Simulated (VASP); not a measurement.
Set up this calculation in VASP 6.6.1, as the native input.

| Property | Result |
| --- | --- |
| Task | single point |
| Functional | PBE |
| Potentials or basis | VASP PAW PBE potentials, release 64 (Ti_sv, O) |
| Cutoff | 520 eV |
| k mesh | 8 × 8 × 6 |
| Occupations | fermi-dirac, width 0.05 eV |
| Spin | no spin polarisation |
| Dipole correction | no |
| Further INCAR settings | ALGO = Normal; EDIFF = 1e-07; NBANDS = 33 |

The structure of TiO2 lies in POSCAR:

```
TiO2
1.0
    2.6862106863     -2.6862766882     -0.0195702524
    2.6862106863      2.6862766882     -0.0195702524
   -2.6489284731      0.0000000000      4.8690084306
Ti O
2 4
Direct
    0.8748937080      0.1251062920      0.7500000000
    0.1251062920      0.8748937080      0.2500000000
    0.0816308981      0.3314176468      0.1629502730
    0.9183691019      0.6685823532      0.8370497270
    0.6685823532      0.9183691019      0.3370497270
    0.3314176468      0.0816308981      0.6629502730
```

One way to write it, as run:

INCAR

```
SYSTEM = TiO2
PREC     = Accurate       ! precision mode
ENCUT    = 520            ! plane-wave cutoff, eV
EDIFF    = 1E-7           ! SCF threshold, eV
ISMEAR   = -1             ! smearing method
SIGMA    = 0.05           ! smearing width, eV
LREAL    = .FALSE.        ! projectors in reciprocal space
LASPH    = .TRUE.         ! aspherical terms in the spheres
NELM     = 80             ! most SCF steps
ALGO     = Normal         ! electronic algorithm
ISIF     = 2              ! what is computed and relaxed
LWAVE    = .FALSE.        ! write WAVECAR
LCHARG   = .FALSE.        ! write CHGCAR
GGA      = PE             ! functional
NBANDS   = 33             ! bands
```

KPOINTS

```
Automatic mesh
0
G
  8 8 6
  0 0 0
```

Potentials or basis: VASP PAW PBE potentials, release 64 (Ti_sv, O).

The run is started by

```sh
$ cat potpaw_PBE.64/Ti_sv/POTCAR potpaw_PBE.64/O/POTCAR > POTCAR
$ mpirun -np 1 vasp_std > vasp.out
```

Results of the run:

- Pressure: 0.7 GPa
- Largest force: 0.018 eV/Å
- Band gap on the k mesh: 2.14 eV (least direct gap 2.42 eV)

Run time: 3.5 min on 1 thread of Intel(R) Xeon(R) Platinum 8488C (Sapphire Rapids), with other jobs on the host, peak memory 0.32 GiB.
